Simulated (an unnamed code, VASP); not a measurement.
## One calculation of HfZr3Se8, two programs

```
Zr Hf Se
1.0
     7.58365    0.00000    0.00000
    -3.79183    6.56764    0.00000
     0.00000    0.00000    6.92100
Zr Hf Se
3 1 8
Direct
  0.00000 0.50000 0.00000
  0.50000 0.00000 0.00000
  0.50000 0.50000 0.00000
  0.00000 0.00000 0.00000
  0.33116 0.16558 0.77157
  0.33333 0.66667 0.77100
  0.83442 0.16558 0.77157
  0.83442 0.66884 0.77157
  0.16558 0.33116 0.22843
  0.16558 0.83442 0.22843
  0.66667 0.33333 0.22900
  0.66884 0.83442 0.22843
```

Alike in both runs: functional PBE; k mesh 6 × 6 × 6; occupations gaussian, width 0.02 eV; no spin polarisation.

The unnamed code relaxed the structure, and its values are those at the end. VASP's run is a single point on that final structure, the one shown.

```csv
,VASP,unnamed code
version,VASP 6.6.1,unnamed code
potentials or method,"VASP PAW PBE potentials, release 64 (Zr_sv, Hf_pv, Se)","scalar-relativistic, plane waves, PAW"
plane-wave cutoff (eV),520,420
valence electrons in the cell,94,190
```

```csv
,VASP,unnamed code,unnamed code less VASP
gap on the k mesh at the Fermi level (eV),0.41,0.41,-0.001
least direct gap on the mesh (eV),0.45,0.45,-0.001
pressure (GPa),0.0,0.0,+0.01
rms of the force components (eV/Å),0.012,0.003,-0.0097
```

With one functional, cell and mesh, what is left measures potentials, basis and numerics. VASP's potentials hold 94 valence electrons a cell and the unnamed code's 190, so a difference there can come from the potentials and not from the codes.

Neither program's run includes spin-orbit coupling.

Cost of the runs:

- unnamed code: 42 s of wall time on 4 threads of an Arm Neoverse V2, started by `dft run input.yaml --threads 4 --pin off --max-ram 8192MiB --backend cpu --events-out ev --progress --plain --runs-dir out`.

Each run was timed once on a shared host, so it is rough. The unnamed code's time covers its whole relaxation, of 2 steps. The unnamed code was a development build. These times show the scale of the cost.
